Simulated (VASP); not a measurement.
# Au (Cmcm) in VASP: notebook

Au is run at these levels: PBEsol; tasks: single point.

All numbers are computed with VASP 6.6.1; they aren't measurements. Logs are shortened: lines on timing, memory, paths and dates and some standing lists are left out, and cuts for length are marked.

**1. The cell of the first run**

It takes space group Cmcm (No. 63, orthorhombic). Conventional cell: a = 2.734 Å, b = 4.801 Å, c = 4.592 Å, α = 90.00°, β = 90.00°, γ = 90.00°. Within 3.6 Å of Au (site symmetry m2m) lie 12 Au at 2.73 to 2.79 Å.

This isn't the form of Au at room conditions, which is fcc.

**2. Single point, PBEsol**

Input file INCAR:

```
SYSTEM = Au
PREC = Accurate
ENCUT = 520
EDIFF = 1E-7
ISMEAR = 0
SIGMA = 0.1
LREAL = .FALSE.
LASPH = .TRUE.
NELM = 100
ALGO = Fast
ISIF = 2
LWAVE = .FALSE.
LCHARG = .TRUE.
GGA = PS
LELF = .TRUE.
LVHAR = .TRUE.
NBANDS = 18
```

Input file KPOINTS:

```
regular mesh
0
G
  16 16 10
  0 0 0
```

Input file POSCAR:

```
Au
1.0
    1.3671286551     -2.4002870284      0.0000000000
    1.3671286551      2.4002870284      0.0000000000
    0.0000000000      0.0000000000      4.5921654631
Au
2
Direct
    0.6648984659      0.3351015341      0.2500000000
    0.3351015341      0.6648984659      0.7500000000
```

Potentials or basis: VASP PAW PBE potentials, release 64 (Au).

Run with:

```bash
cat potpaw_PBE.64/Au/POTCAR > POTCAR
mpirun -np 1 vasp_std > vasp.out
```

OUTCAR:

```text
SYSTEM = Au
   PREC = Accurate
   ENCUT = 520
   EDIFF = 1E-7
   ISMEAR = 0
   LREAL = .FALSE.
   LASPH = .TRUE.
   NELM = 100
   ISIF = 2
   GGA = PS

 ion  position               nearest neighbor table
   1  0.665  0.335  0.250-   2 2.79   2 2.79   2 2.79   2 2.79   2 2.79   2 2.79
   2  0.335  0.665  0.750-   1 2.79   1 2.79   1 2.79   1 2.79   1 2.79   1 2.79

  LATTYP: Found a base centered orthorhombic cell.
 ALAT       =     2.7342573102
 B/A-ratio  =     1.7557140796
 C/A-ratio  =     1.6794927990

  Lattice vectors:

 A1 = (   1.3671286551,  -2.4002870284,   0.0000000000)
 A2 = (   1.3671286551,   2.4002870284,   0.0000000000)
 A3 = (   0.0000000000,   0.0000000000,   4.5921654631)

Analysis of symmetry for initial positions (statically):
=====================================================================
 Subroutine PRICEL returns:
 Original cell was already a primitive cell.

 Routine SETGRP: Setting up the symmetry group for a
 base centered orthorhombic supercell.

 Subroutine GETGRP returns: Found  8 space group operations
 (whereof  4 operations were pure point group operations)
 out of a pool of  8 trial point group operations.

The static configuration has the point symmetry C_2h.
 The point group associated with its full space group is D_2h.

Analysis of symmetry for dynamics (positions and initial velocities):
=====================================================================
 Subroutine PRICEL returns:
 Original cell was already a primitive cell.

 Routine SETGRP: Setting up the symmetry group for a
 base centered orthorhombic supercell.

 Subroutine GETGRP returns: Found  8 space group operations
 (whereof  4 operations were pure point group operations)
 out of a pool of  8 trial point group operations.

The dynamic configuration has the point symmetry C_2h.
 The point group associated with its full space group is D_2h.

 Subroutine INISYM returns: Found  8 space group operations
 (whereof  4 operations are pure point group operations),
 and found     1 'primitive' translations

----------------------------------------------------------------------------------------

                                     Primitive cell

  volume of cell :      30.1384

  direct lattice vectors                    reciprocal lattice vectors
     1.367128655 -2.400287028  0.000000000     0.365730027 -0.208308421  0.000000000
     1.367128655  2.400287028  0.000000000     0.365730027  0.208308421  0.000000000
     0.000000000  0.000000000  4.592165463     0.000000000  0.000000000  0.217762188

  length of vectors
     2.762321230  2.762321230  4.592165463     0.420892921  0.420892921  0.217762188

  position of ions in fractional coordinates (direct lattice)
[... 83 lines left out ...]
   IBRION =     -1    ionic relax: 0-MD 1-quasi-New 2-CG
   NFREE  =      0    steps in history (QN), initial steepest desc. (CG)
   ISIF   =      2    stress and relaxation
   ISYM   =      2    0-nonsym 1-usesym 2-fastsym
   POTIM  = 0.5000    time-step for ionic-motion
   TEBEG  =    0.0;   TEEND  =   0.0 temperature during run
   PSTRESS=    0.0 pullay stress
   NELECT =      22.0000    total number of electrons
   NUPDOWN=      -1.0000    fix difference up-down
   EMIN   =  10.00;   EMAX   =-10.00  energy-range for DOS
   EFERMI =   0.00;   METHOD = LEGACY
   ISMEAR =     0;   SIGMA  =   0.10  broadening in eV -4-tet -1-fermi 0-gaus
   EFERMI_NEDOS =   21; number of points for ismear=-14 and -15
   IALGO  =     68    algorithm
   IMIX   =      4    mixing-type and parameters
     AMIX     =   0.40;   BMIX     =  1.00
     AMIX_MAG =   1.60;   BMIX_MAG =  1.00
  volume/ion in A,a.u.               =      15.07       101.69
  Fermi-wavevector in a.u.,A,eV,Ry     =   1.474039  2.785530 29.562623  2.172792
  Thomas-Fermi vector in A             =   2.588859
   LORBIT       =      0    0 simple, 1 ext, 2 COOP (PROOUT), +10 PAW based schemes
   GGA     = PS    functional components
   LHFCALC =     F    Hartree Fock is set to
   AEXX    =    0.0000 exact exchange contribution
   IVDW    =     0    specifies the selected vdW correction
   LEPSILON=     F    determine dielectric tensor
   LRPA    =     F    only Hartree local field effects (RPA)
 non-spin polarized calculation
 RMM-DIIS sequential band-by-band and
 Gauss-broadening in eV      SIGMA  =   0.10
  energy-cutoff  :      520.00
  volume of cell :       30.14
 maximum number of plane-waves:       826
 NGX is ok and might be reduce to    24

 number of electron      22.0000000 magnetization

 Free energy of the ion-electron system (eV)
  ---------------------------------------------------
  ext. energy  EPLUGINS =         0.00000000
  ---------------------------------------------------
  free energy    TOTEN  =        -7.51337378 eV

  energy without entropy =       -7.50917113  energy(sigma->0) =       -7.51127245

 E-fermi :  11.4699     XC(G=0): -13.6244

 val. band max:       11.4642693807   @ k =  -0.3125   0.2500   0.3000
 cond. band min:      11.4727665135   @ k =   0.5000   0.3750   0.3000
 fundamental gap:      0.0084971328
 Fermi energy:        11.4698753525

 k-point     1 :       0.0000    0.0000    0.0000
  band No.  band energies     occupation
      1       0.1715      2.00000
      2       2.8423      2.00000
      3       5.8872      2.00000
      4       6.0660      2.00000
      5       6.3019      2.00000
      6       6.5027      2.00000
[... 481 lines left out ...]
      5       6.3991      2.00000
      6       6.4610      2.00000
[... 10 lines left out ...]
     17      30.1970      0.00000
     18      30.6366      0.00000

 [... further k-points ...]

------------------------ aborting loop because EDIFF is reached ----------------------------------------

  FORCE on cell =-STRESS in cart. coord.  units (eV):
  Direction    XX          YY          ZZ          XY          YZ          ZX
  --------------------------------------------------------------------------------------
  -------------------------------------------------------------------------------------
  Total        5.5746477      5.5657311      5.5770877      0.0000000      0.0000000      0.0000000
  in kB      296.3520409    295.8780252    296.4817499      0.0000000      0.0000000      0.0000000
  external PRESSURE =     296.2372720 kB  Pullay stress =       0.0000000 kB

 VOLUME and BASIS-vectors are now :
 -----------------------------------------------------------------------------
  energy-cutoff  :      520.00
  volume of cell :       30.14
      direct lattice vectors                 reciprocal lattice vectors
     1.367128655 -2.400287028  0.000000000     0.365730027 -0.208308421  0.000000000
     1.367128655  2.400287028  0.000000000     0.365730027  0.208308421  0.000000000
     0.000000000  0.000000000  4.592165463     0.000000000  0.000000000  0.217762188

 POSITION                                       TOTAL-FORCE (eV/Angst)
 -----------------------------------------------------------------------------------
      1.36713     -0.79161      1.14804         0.000000      0.000002     -0.000000
      1.36713      0.79161      3.44412         0.000000     -0.000002      0.000000
 -----------------------------------------------------------------------------------
    total drift:                                0.000000     -0.000000      0.000000

  FREE ENERGIE OF THE ION-ELECTRON SYSTEM (eV)
  ---------------------------------------------------
  free  energy   TOTEN  =        -7.5133737770 eV

  energy  without entropy=       -7.5091711255  energy(sigma->0) =       -7.51127245
```

OSZICAR:

```text
N       E                     dE             d eps       ncg     rms          rms(c)
DAV:   1     0.126297702199E+03    0.12630E+03   -0.11936E+04 15792   0.121E+03
DAV:   2    -0.603190566461E+01   -0.13233E+03   -0.12695E+03 16776   0.273E+02
DAV:   3    -0.817541153394E+01   -0.21435E+01   -0.21327E+01 18278   0.352E+01
DAV:   4    -0.818405331367E+01   -0.86418E-02   -0.86410E-02 17446   0.233E+00
DAV:   5    -0.818412318608E+01   -0.69872E-04   -0.69871E-04 17626   0.221E-01    0.199E+01
RMM:   6    -0.758866757449E+01    0.59546E+00   -0.85915E-01 15777   0.709E+00    0.118E+01
RMM:   7    -0.752364133423E+01    0.65026E-01   -0.23014E-01 16078   0.382E+00    0.317E+00
RMM:   8    -0.751340834187E+01    0.10233E-01   -0.36415E-02 16203   0.149E+00    0.609E-01
RMM:   9    -0.751337026426E+01    0.38078E-04   -0.10961E-03 17594   0.249E-01    0.181E-01
RMM:  10    -0.751337367721E+01   -0.34129E-05   -0.17045E-04 17560   0.882E-02    0.185E-01
RMM:  11    -0.751337378615E+01   -0.10894E-06   -0.37581E-05 17441   0.370E-02    0.184E-02
RMM:  12    -0.751337409969E+01   -0.31354E-06   -0.44305E-06 17365   0.127E-02    0.163E-02
RMM:  13    -0.751337370834E+01    0.39135E-06   -0.12064E-06 17038   0.744E-03    0.221E-03
RMM:  14    -0.751337381473E+01   -0.10638E-06   -0.17621E-07 12392   0.258E-03    0.142E-03
RMM:  15    -0.751337377703E+01    0.37697E-07   -0.44054E-08  9194   0.125E-03
   1 F= -.75133738E+01 E0= -.75112725E+01  d E =-.420265E-02
```

Wall time 2.6 min (1 thread of Intel Xeon Platinum 8488C (Sapphire Rapids), shared host); peak memory 0.31 GiB.

What came out:

* Free energy: -7.5134 eV
* Pressure: 29.6 GPa
* Band gap on the k mesh: zero (bands 11 and 12 overlap by 7.16 eV)

Caveat: the cell stands under pressure; the PAW data sets were made with another functional, which shifts forces and pressure a little; spin-orbit coupling is left out, which moves the levels of the heavy elements.

**3. Single point, PBEsol**

This run uses another cell than the first one, of 15.87 Å³/atom.

Input file INCAR:

```
  ALGO = Fast
  EDIFF = 1E-6
  ENCUT = 520
  GGA = PS
  ISIF = 2
  ISMEAR = 0
  LASPH = True
  LCHARG = False
  LREAL = False
  LWAVE = False
  NBANDS = 18
  NELM = 60
  PREC = Accurate
  SIGMA = 0.1
```

Input file KPOINTS:

```
k-points
0
Gamma
  16 16 10
```

Input file POSCAR:

```
Au
1.0
    1.3849680272     -2.4496689458      0.0000000000
    1.3849680272      2.4496689458      0.0000000000
    0.0000000000      0.0000000000      4.6771064484
Au
2
Direct
    0.6641191629      0.3358808371      0.2500000000
    0.3358808371      0.6641191629      0.7500000000
```

Potentials or basis: VASP PAW PBE potentials, release 64 (Au).

Run with:

```bash
cat potpaw_PBE.64/Au/POTCAR > POTCAR
mpirun -np 1 vasp_std > vasp.out
```

Wall time 2.2 min (1 thread of Intel Xeon Platinum 8488C (Sapphire Rapids), shared host); peak memory 0.32 GiB.

It converged, with:

| Item | Value |
| --- | --- |
| Free energy | -7.7316 eV |
| Pressure | 14.7 GPa |
| Band gap on the k mesh | zero (bands 11 and 12 overlap by 6.90 eV) |

Levels at points of the mesh, in eV from the Fermi level:
```
           k point  band 9  band 10  band 11  band 12  band 13  band 14
(0.00, 0.00, 0.00)   -3.74    -2.25    -2.21    -1.51     3.14    14.45
(0.50, 0.00, 0.00)   -1.86    -1.66     0.41     1.86     6.03     7.58
(0.50, 0.50, 0.00)   -1.91    -1.69     0.35     1.58     5.91     7.59
(0.00, 0.00, 0.50)   -2.80    -2.80    -2.70    -2.70    11.22    11.22
(0.50, 0.00, 0.50)   -1.74    -1.74     0.37     0.37     4.47     4.47
(0.50, 0.50, 0.50)   -1.79    -1.79     0.12     0.12     4.24     4.24
```

Caveat: the cell stands under pressure; the PAW data sets were made with another functional, which shifts forces and pressure a little; spin-orbit coupling is left out, which moves the levels of the heavy elements.
